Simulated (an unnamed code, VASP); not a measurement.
Zr2NbC3 in VASP and in the unnamed code

```
CELL_PARAMETERS angstrom
2.07584 -7.13909 0.00000
2.07584 7.13909 0.00000
0.00000 0.00000 3.21950
ATOMIC_POSITIONS crystal
Zr 0.16566 0.83434 0.00000
Zr 0.83434 0.16566 0.00000
Nb 0.50000 0.50000 0.00000
C 0.00000 0.00000 0.00000
C 0.50000 0.00000 0.50000
C 0.00000 0.50000 0.50000
```

Change from the starting cell: species swapped into the NaH2Pd3 type (Cmmm, No. 65).

Alike in both runs: functional PBE; k mesh 10 × 10 × 12; occupations gaussian, width 0.1 eV; no spin polarisation.

The unnamed code relaxed the structure, and its values are those at the end. VASP's run is a single point on that final structure, the one shown.

|  | VASP | unnamed code |
| --- | --- | --- |
| version | VASP 6.6.1 | unnamed code |
| potentials or method | VASP PAW PBE potentials, release 64 (Zr_sv, Nb_sv, C) | scalar-relativistic, plane waves, PAW |
| plane-wave cutoff (eV) | 520 | 420 |
| valence electrons in the cell | 49 | 49 |

|  | VASP | unnamed code | unnamed code less VASP |
| --- | --- | --- | --- |
| gap on the k mesh at the Fermi level (eV) | none | none | - |
| pressure (GPa) | 0.0 | 0.0 | -0.04 |
| rms of the force components (eV/Å) | 0.005 | 0.001 | -0.0044 |

A gap of «none» marks a metal or a gap that the smearing closes.

Cost of the runs:

- unnamed code: 104 s of wall time on 1 thread of an AMD EPYC 9R45 (Zen 5), started by `dft run input.yaml --threads 1 --pin off --max-ram 2560MiB --backend cpu --events-out ev --progress --plain --runs-dir out`.

Each time is that of a single run on a shared host, so it is rough. The unnamed code's time covers its whole relaxation, of 6 steps. The unnamed code was a development build. These times show the scale of the cost.
